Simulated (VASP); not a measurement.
# Na (Im-3m) in VASP: notebook

Runs on Na. Level: r2SCAN. Tasks: relaxation of cell and atoms.

Program: VASP 6.6.1. These are calculated values, not measurements. Logs are shortened: lines on timing, memory, paths and dates and some standing lists are left out, and cuts for length are marked.

### Step 1. The cell of the first run

Symmetry: Im-3m, No. 229, cubic system. Conventional cell: a = 4.224 Å, b = 4.224 Å, c = 4.224 Å, α = 90.00°, β = 90.00°, γ = 90.00°. Within 4.8 Å of Na (site symmetry m-3m) lie 14 Na at 3.66 to 4.22 Å.

### Step 2. Relaxation of cell and atoms, r2SCAN, target pressure 2 GPa, at which the enthalpy is minimised

File POSCAR:

```
Na
1.0
   -2.1118449397      2.1118449397      2.1118449397
    2.1118449397     -2.1118449397      2.1118449397
    2.1118449397      2.1118449397     -2.1118449397
Na
1
Direct
    0.0000000000      0.0000000000      0.0000000000
```

File INCAR.step1:

```
SYSTEM = Na
PREC = Accurate ; ENCUT = 550
ISMEAR = -1 ; SIGMA = 0.1
LREAL = .False. ; LASPH = .True.
NELM = 120 ; GGA = PE
ALGO = Normal ; EDIFF = 1E-5
LWAVE = .True. ; LCHARG = .False.
GGA_COMPAT = .False. ; IBRION = 2
ISIF = 3 ; EDIFFG = -0.005
NELMIN = 4 ; NSW = 100
```

File INCAR.step2:

```
SYSTEM = Na
PREC = Accurate ; ENCUT = 550
EDIFF = 1E-7 ; ISMEAR = -1
SIGMA = 0.1 ; LREAL = .False.
LASPH = .True. ; NELM = 120
ALGO = Normal ; ISIF = 3
LWAVE = .False. ; LCHARG = .False.
METAGGA = R2SCAN ; LMIXTAU = .True.
IBRION = 2 ; NSW = 100
EDIFFG = -0.002 ; PSTRESS = 20.0
ISTART = 1 ; GGA_COMPAT = .False.
NELMIN = 4
```

File KPOINTS:

```
regular mesh
0
Gamma
  18 18 18
  0 0 0
```

Potentials or basis: VASP PAW PBE potentials, release 64 (Na_pv).

The run is started by

```sh
cat potpaw_PBE.64/Na_pv/POTCAR > POTCAR
cp INCAR.step1 INCAR
mpirun -np 1 vasp_std > vasp.out
cp INCAR.step2 INCAR
mpirun -np 1 vasp_std > vasp.out
```

OUTCAR:

```text
SYSTEM = Na
   PREC = Accurate
   ENCUT = 550
   EDIFF = 1E-7
   ISMEAR = -1
   LREAL = .False.
   LASPH = .True.
   NELM = 120
   ISIF = 3
   METAGGA = R2SCAN
   IBRION = 2
   NSW = 100
   EDIFFG = -0.002
   PSTRESS = 20.0
   ISTART = 1
   NELMIN = 4

 ion  position               nearest neighbor table
   1  0.000  0.000  0.000-

  LATTYP: Found a body centered cubic cell.
 ALAT       =     4.2236898794

  Lattice vectors:

 A1 = (  -2.1118449397,   2.1118449397,   2.1118449397)
 A2 = (   2.1118449397,  -2.1118449397,   2.1118449397)
 A3 = (   2.1118449397,   2.1118449397,  -2.1118449397)

Analysis of symmetry for initial positions (statically):
=====================================================================
 Subroutine PRICEL returns:
 Original cell was already a primitive cell.

 Routine SETGRP: Setting up the symmetry group for a
 body centered cubic supercell.

 Subroutine GETGRP returns: Found 48 space group operations
 (whereof 48 operations were pure point group operations)
 out of a pool of 48 trial point group operations.

The static configuration has the point symmetry O_h .

Analysis of symmetry for dynamics (positions and initial velocities):
=====================================================================
 Subroutine PRICEL returns:
 Original cell was already a primitive cell.

 Routine SETGRP: Setting up the symmetry group for a
 body centered cubic supercell.

 Subroutine GETGRP returns: Found 48 space group operations
 (whereof 48 operations were pure point group operations)
 out of a pool of 48 trial point group operations.

The dynamic configuration has the point symmetry O_h .

 Subroutine INISYM returns: Found 48 space group operations
 (whereof 48 operations are pure point group operations),
 and found     1 'primitive' translations

----------------------------------------------------------------------------------------

                                     Primitive cell

  volume of cell :      37.6744

  direct lattice vectors                    reciprocal lattice vectors
    -2.111844940  2.111844940  2.111844940     0.000000000  0.236759807  0.236759807
     2.111844940 -2.111844940  2.111844940     0.236759807  0.000000000  0.236759807
     2.111844940  2.111844940 -2.111844940     0.236759807  0.236759807  0.000000000

  length of vectors
     3.657822733  3.657822733  3.657822733     0.334828930  0.334828930  0.334828930

  position of ions in fractional coordinates (direct lattice)
     0.000000000  0.000000000  0.000000000

  ion indices of the primitive-cell ions
   primitive index   ion index
                 1           1

----------------------------------------------------------------------------------------

 KPOINTS: regular mesh

Automatic generation of k-mesh.
 Grid dimensions read from file:
 generate k-points for:   18   18   18

 Generating k-lattice:

  Cartesian coordinates                     Fractional coordinates (reciprocal lattice)
     0.000000000  0.013153323  0.013153323     0.055555556  0.000000000  0.000000000
     0.013153323  0.000000000  0.013153323     0.000000000  0.055555556  0.000000000
     0.013153323  0.013153323  0.000000000     0.000000000  0.000000000  0.055555556

  Length of vectors
     0.018601607  0.018601607  0.018601607

  Shift w.r.t. Gamma in fractional coordinates (k-lattice)
     0.000000000  0.000000000  0.000000000

 Subroutine IBZKPT returns following result:
 ===========================================

 Found    195 irreducible k-points:

 Following reciprocal coordinates:
            Coordinates               Weight
  0.000000  0.000000  0.000000      1.000000
  0.055556  0.000000  0.000000     12.000000
  0.111111  0.000000  0.000000     12.000000
  0.166667  0.000000  0.000000     12.000000
  0.222222  0.000000  0.000000     12.000000
  0.277778  0.000000  0.000000     12.000000
[... 16 lines left out ...]
  0.333333  0.111111  0.000000     48.000000
  0.388889  0.111111  0.000000     48.000000
 [... further k-points ...]
   k-points           NKPTS =    195   k-points in BZ     NKDIM =    195   number of bands    NBANDS=      7
   number of dos      NEDOS =    301   number of ions     NIONS =      1
   total plane-waves  NPLWV =  21952
   dimension x,y,z NGX =    28 NGY =   28 NGZ =   28
   dimension x,y,z NGXF=    56 NGYF=   56 NGZF=   56
   ions per type =               1
   NGX,Y,Z   is equivalent  to a cutoff of  12.73, 12.73, 12.73 a.u.
   NGXF,Y,Z  is equivalent  to a cutoff of  25.45, 25.45, 25.45 a.u.
 SYSTEM =  Na
   PREC   = accura    normal or accurate (medium, high low for compatibility)
   ISTART =      1    job   : 0-new  1-cont  2-samecut
   ICHARG =      0    charge: 1-file 2-atom 10-const
   ISPIN  =      1    spin polarized calculation?
   LNONCOLLINEAR =      F non collinear calculations
   LSORBIT =      F    spin-orbit coupling
   LASPH  =      T    aspherical Exc in radial PAW
   ENCUT  =  550.0 eV  40.42 Ry    6.36 a.u.   6.99  6.99  6.99*2*pi/ulx,y,z
   NELM   =    120;   NELMIN=  4; NELMDL=  0     # of ELM steps
   EDIFF  = 0.1E-06   stopping-criterion for ELM
   LREAL  =      F    real-space projection
   EDIFFG = -.2E-02   stopping-criterion for IOM
   NSW    =    100    number of steps for IOM
   IBRION =      2    ionic relax: 0-MD 1-quasi-New 2-CG
   NFREE  =      1    steps in history (QN), initial steepest desc. (CG)
   ISIF   =      3    stress and relaxation
   ISYM   =      2    0-nonsym 1-usesym 2-fastsym
   POTIM  = 0.5000    time-step for ionic-motion
   TEBEG  =    0.0;   TEEND  =   0.0 temperature during run
   PSTRESS=   20.0 pullay stress
   NELECT =       7.0000    total number of electrons
   NUPDOWN=      -1.0000    fix difference up-down
   EMIN   =  10.00;   EMAX   =-10.00  energy-range for DOS
   EFERMI =   0.00;   METHOD = LEGACY
   ISMEAR =    -1;   SIGMA  =   0.10  broadening in eV -4-tet -1-fermi 0-gaus
   EFERMI_NEDOS =   21; number of points for ismear=-14 and -15
   IALGO  =     38    algorithm
   IMIX   =      4    mixing-type and parameters
     AMIX     =   0.40;   BMIX     =  1.00
     AMIX_MAG =   1.60;   BMIX_MAG =  1.00
  volume/ion in A,a.u.               =      37.67       254.24
  Fermi-wavevector in a.u.,A,eV,Ry     =   0.934169  1.765324 11.873422  0.872672
  Thomas-Fermi vector in A             =   2.060946
   LORBIT       =      0    0 simple, 1 ext, 2 COOP (PROOUT), +10 PAW based schemes
   METAGGA = R2SCAN    functional components
   LHFCALC =     F    Hartree Fock is set to
   AEXX    =    0.0000 exact exchange contribution
   IVDW    =     0    specifies the selected vdW correction
   LEPSILON=     F    determine dielectric tensor
   LRPA    =     F    only Hartree local field effects (RPA)
 conjugate gradient relaxation of ions
 non-spin polarized calculation
  energy-cutoff  :      550.00
  volume of cell :       37.67
 maximum number of plane-waves:      1144
   NGX = 13   NGY = 13   NGZ = 13

--------------------------------------- Ionic step        1  -------------------------------------------

 number of electron       7.0000010 magnetization

 Free energy of the ion-electron system (eV)
  ---------------------------------------------------
  ext. energy  EPLUGINS =         0.00000000
  ---------------------------------------------------
  free energy    TOTEN  =        -3.56226341 eV

  energy without entropy =       -3.54757063  energy(sigma->0) =       -3.55491702

------------------------ aborting loop because EDIFF is reached ----------------------------------------

  FORCE on cell =-STRESS in cart. coord.  units (eV):
  Direction    XX          YY          ZZ          XY          YZ          ZX
  --------------------------------------------------------------------------------------
  -------------------------------------------------------------------------------------
  Total        0.0220970      0.0220970      0.0220970      0.0000000      0.0000000     -0.0000000
  in kB        0.9397171      0.9397171      0.9397171      0.0000000      0.0000000     -0.0000000
  external PRESSURE =     -19.0602829 kB  Pullay stress =      20.0000000 kB
[... 90 lines left out ...]
  FREE ENERGIE OF THE ION-ELECTRON SYSTEM (eV)
  ---------------------------------------------------
  free  energy   TOTEN  =        -3.5372247383 eV

  energy  without entropy=       -3.5238513914  energy(sigma->0) =       -3.53053806

  enthalpy is  TOTEN    =        -3.1392183321 eV   P V=        0.3980064062

[... ionic steps 4 to 16 ...]

--------------------------------------- Ionic step       17  -------------------------------------------

 number of electron       7.0000005 magnetization

------------------------ aborting loop because EDIFF is reached ----------------------------------------

  FORCE on cell =-STRESS in cart. coord.  units (eV):
  Direction    XX          YY          ZZ          XY          YZ          ZX
  --------------------------------------------------------------------------------------
  -------------------------------------------------------------------------------------
  Total        0.3887686      0.3887686      0.3887686      0.0000000      0.0000000     -0.0000000
  in kB       19.8006213     19.8006213     19.8006213      0.0000000      0.0000000     -0.0000000
  external PRESSURE =      -0.1993787 kB  Pullay stress =      20.0000000 kB
[... 59 lines left out ...]
  enthalpy is  TOTEN    =        -3.1398282796 eV   P V=        0.3921729524

--------------------------------------- Ionic step       19  -------------------------------------------

 number of electron       7.0000004 magnetization

 Free energy of the ion-electron system (eV)
  ---------------------------------------------------
  ext. energy  EPLUGINS =         0.00000000
  ---------------------------------------------------
  free energy    TOTEN  =        -3.53217257 eV

  energy without entropy =       -3.51890670  energy(sigma->0) =       -3.52553963

 E-fermi :   0.8680     XC(G=0):  -7.4063

 val. band max:        0.8026673282   @ k =  -0.3333   0.3333   0.2778
 cond. band min:       0.9096467883   @ k =   0.3333   0.1667   0.0000
 fundamental gap:      0.1069794601
 Fermi energy:         0.8679662891

 k-point     1 :       0.0000    0.0000    0.0000
  band No.  band energies     occupation
      1     -25.0260      2.00000
      2     -25.0260      2.00000
      3     -25.0260      2.00000
      4      -2.9947      2.00000
      5      14.3936      0.00000
      6      14.3936      0.00000
      7      14.3936      0.00000
[... 221 lines left out ...]
 k-point    24 :       0.3889    0.1111    0.0000
  band No.  band energies     occupation
      1     -25.0860      2.00000
      2     -25.0482      2.00000
      3     -25.0290      2.00000
      4       1.1320      0.13318
      5       3.4285      0.00000
      6       8.5822      0.00000
      7      11.4253      0.00000

 [... further k-points ...]

------------------------ aborting loop because EDIFF is reached ----------------------------------------

  FORCE on cell =-STRESS in cart. coord.  units (eV):
  Direction    XX          YY          ZZ          XY          YZ          ZX
  --------------------------------------------------------------------------------------
  -------------------------------------------------------------------------------------
  Total        0.3914960      0.3914960      0.3914960      0.0000000      0.0000000     -0.0000000
  in kB       19.9566175     19.9566175     19.9566175      0.0000000      0.0000000     -0.0000000
  external PRESSURE =      -0.0433825 kB  Pullay stress =      20.0000000 kB
[... 16 lines left out ...]
  FREE ENERGIE OF THE ION-ELECTRON SYSTEM (eV)
  ---------------------------------------------------
  free  energy   TOTEN  =        -3.5321725720 eV

  energy  without entropy=       -3.5189066960  energy(sigma->0) =       -3.52553963

  enthalpy is  TOTEN    =        -3.1398255500 eV   P V=        0.3923470220

 reached required accuracy - stopping structural energy minimisation
```

Wall time 48 min (1 thread of Oxide Virtual Turin-like, shared host); peak memory 0.16 GiB.

Results:

| Quantity | Value |
| --- | --- |
| Free energy | -3.5322 eV |
| Relaxed volume | 31.43 Å³/atom |
| Relaxed cell | a = 3.443 Å, b = 3.443 Å, c = 3.443 Å, α = 109.47°, β = 109.47°, γ = 109.47° |
| Space group after relaxing (to 0.1 Å) | Im-3m (No. 229) |
| Energy change on relaxing (the run minimises the enthalpy) | +30.1 meV/atom |
| Ionic steps | 19 |
| Pressure after relaxing | 2.0 GPa |
| Band gap on the k mesh | zero (an odd number of electrons rules out a gap without spin polarisation) |

Step by step:
| step | energy change (eV) | largest force (eV/Å) | pressure (GPa) | volume (Å³) |
| --- | --- | --- | --- | --- |
| 1 | 0.0000 | 0.0000 | 0.09 | 37.67 |
| 2 | 0.0045 | 0.0000 | 0.53 | 35.28 |
| 3 | 0.0250 | 0.0000 | 1.69 | 31.88 |
| 4 | 0.0343 | 0.0000 | 2.18 | 31.10 |
| 5 | 0.0306 | 0.0000 | 2.02 | 31.39 |
| 6 | 0.0292 | 0.0000 | 1.95 | 31.50 |
| 7 | 0.0292 | 0.0000 | 1.95 | 31.50 |
| 8 | 0.0293 | 0.0000 | 1.95 | 31.50 |
| 9 | 0.0293 | 0.0000 | 1.95 | 31.50 |
| 10 | 0.0293 | 0.0000 | 1.95 | 31.50 |
| 11 | 0.0293 | 0.0000 | 1.95 | 31.50 |
| 12 | 0.0293 | 0.0000 | 1.95 | 31.50 |
| 13 | 0.0293 | 0.0000 | 1.95 | 31.50 |
| 14 | 0.0293 | 0.0000 | 1.96 | 31.49 |
| 15 | 0.0294 | 0.0000 | 1.96 | 31.49 |
| 16 | 0.0295 | 0.0000 | 1.97 | 31.48 |
| 17 | 0.0298 | 0.0000 | 1.98 | 31.46 |
| 18 | 0.0303 | 0.0000 | 2.01 | 31.42 |
| 19 | 0.0301 | 0.0000 | 2.00 | 31.43 |

Final structure:
```xyz
1
Lattice="-1.9881 1.9881 1.9881 1.9881 -1.9881 1.9881 1.9881 1.9881 -1.9881" Properties=species:S:1:pos:R:3 pbc="T T T"
Na    0.0000    0.0000    0.0000
```

Caveat: the cell is relaxed towards a set pressure, so the run minimises the enthalpy, not the energy; the volume moved by over 15 % at a fixed basis, so the end points are rough; the PAW data sets were made with another functional, which shifts forces and pressure a little.

### Step 3. Relaxation of cell and atoms, r2SCAN, target pressure 4 GPa, at which the enthalpy is minimised

POSCAR is that of step 2.

File INCAR.step1:

```
  PREC = Accurate
  ENCUT = 550
  ISMEAR = -1
  SIGMA = 0.1
  LREAL = False
  LASPH = True
  NELM = 120
  GGA = PE
  ALGO = Normal
  EDIFF = 1E-5
  LWAVE = True
  LCHARG = False
  GGA_COMPAT = False
  IBRION = 2
  ISIF = 3
  EDIFFG = -0.005
  NELMIN = 4
  NSW = 100
```

File INCAR.step2:

```
  PREC = Accurate
  ENCUT = 550
  EDIFF = 1E-7
  ISMEAR = -1
  SIGMA = 0.1
  LREAL = False
  LASPH = True
  NELM = 120
  ALGO = Normal
  ISIF = 3
  LWAVE = False
  LCHARG = False
  METAGGA = R2SCAN
  LMIXTAU = True
  IBRION = 2
  NSW = 100
  EDIFFG = -0.002
  PSTRESS = 40.0
  ISTART = 1
  GGA_COMPAT = False
  NELMIN = 4
```

File KPOINTS:

```
Automatic mesh
0
Gamma
  18 18 18
```

Potentials or basis: VASP PAW PBE potentials, release 64 (Na_pv).

The run is started by

```sh
cat potpaw_PBE.64/Na_pv/POTCAR > POTCAR
cp INCAR.step1 INCAR
mpirun -np 1 vasp_std > vasp.out
cp INCAR.step2 INCAR
mpirun -np 1 vasp_std > vasp.out
```

Run time: 31 min. Hardware: 1 thread of Oxide Virtual Turin-like, shared host; peak memory 0.16 GiB.

The run converged. Its results:

| Quantity | Value |
| --- | --- |
| Free energy | -3.4687 eV |
| Relaxed volume | 27.81 Å³/atom |
| Relaxed cell | a = 3.306 Å, b = 3.306 Å, c = 3.306 Å, α = 109.47°, β = 109.47°, γ = 109.47° |
| Space group after relaxing (to 0.1 Å) | Im-3m (No. 229) |
| Energy change on relaxing (the run minimises the enthalpy) | +93.6 meV/atom |
| Ionic steps | 8 |
| Pressure after relaxing | 4.0 GPa |
| Band gap on the k mesh | zero (an odd number of electrons rules out a gap without spin polarisation) |

Step by step:
```csv
step,energy change (eV),largest force (eV/Å),pressure (GPa),volume (Å³)
1,0.0000,0.0000,0.09,37.67
2,0.0164,0.0000,1.24,32.88
3,0.0604,0.0000,2.86,29.41
4,0.2693,0.0000,8.98,23.22
5,0.0906,0.0000,3.91,27.93
6,0.0949,0.0000,4.04,27.76
7,0.0941,0.0000,4.01,27.79
8,0.0936,0.0000,4.00,27.81
```

Final structure:
```xyz
1
Lattice="-1.9086 1.9086 1.9086 1.9086 -1.9086 1.9086 1.9086 1.9086 -1.9086" Properties=species:S:1:pos:R:3 pbc="T T T"
Na    0.0000    0.0000    0.0000
```

Levels at points of the mesh, in eV from the Fermi level:
```
           k point  band 1  band 2  band 3  band 4  band 5  band 6  band 7
(0.00, 0.00, 0.00)  -25.84  -25.84  -25.84   -4.16   14.40   14.40   14.40
(0.50, 0.00, 0.00)  -25.94  -25.87  -25.84    0.82    1.74    9.89   11.86
(0.50, 0.50, 0.50)  -25.91  -25.91  -25.91    5.11    5.11    6.46    6.46
```

Caveat: the cell is relaxed towards a set pressure, so the run minimises the enthalpy, not the energy; the volume moved by over 15 % at a fixed basis, so the end points are rough; the PAW data sets were made with another functional, which shifts forces and pressure a little.

(Part 1 of 2 ends here.)

The gap in the log of VASP goes by the Fermi energy; the results here count the filled bands.